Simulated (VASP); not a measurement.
Set up this calculation in VASP 6.6.1, as the native input.

| Item | Value |
| --- | --- |
| Task | single point |
| Functional | PBE |
| Potentials or basis | VASP PAW PBE potentials, release 64 (K_sv) |
| Cutoff | 500 eV |
| k mesh | 14 × 14 × 14 |
| Occupations | fermi-dirac, width 0.1 eV |
| Spin | no spin polarisation |
| Dipole correction | no |
| Further INCAR settings | ALGO = Normal; EDIFF = 1e-06; NBANDS = 10 |

The structure of K lies in POSCAR:

```
K
1.0
   -2.6417351532      2.6417351532      2.6417351532
    2.6417351532     -2.6417351532      2.6417351532
    2.6417351532      2.6417351532     -2.6417351532
K
1
Direct
    0.0000000000      0.0000000000      0.0000000000
```

These files were run (other wordings do the same):

INCAR

```
SYSTEM = K
PREC     = Accurate       ! precision mode
ENCUT    = 500            ! plane-wave cutoff, eV
EDIFF    = 1E-6           ! SCF threshold, eV
ISMEAR   = -1             ! smearing method
SIGMA    = 0.1            ! smearing width, eV
LREAL    = .False.        ! projectors in reciprocal space
LASPH    = .True.         ! aspherical terms in the spheres
NELM     = 120            ! most SCF steps
ALGO     = Normal         ! electronic algorithm
ISIF     = 2              ! what is computed and relaxed
LWAVE    = .False.        ! write WAVECAR
LCHARG   = .False.        ! write CHGCAR
GGA      = PE             ! functional
NBANDS   = 10             ! bands
GGA_COMPAT= .False.
```

KPOINTS

```
Automatic mesh
0
Gamma
  14 14 14
  0 0 0
```

Potentials or basis: VASP PAW PBE potentials, release 64 (K_sv).

Launch:

```console
$ cat potpaw_PBE.64/K_sv/POTCAR > POTCAR
$ mpirun -np 1 vasp_std > vasp.out
```

Results of the run:

```yaml
Pressure: 0.0 GPa
Band_gap_on_the_k_mesh: zero (an odd number of electrons rules out a gap without spin polarisation)
```

Run time: 36 s on 1 thread of Intel(R) Xeon(R) Processor (Emerald Rapids), on a shared host, peak memory 0.23 GiB.
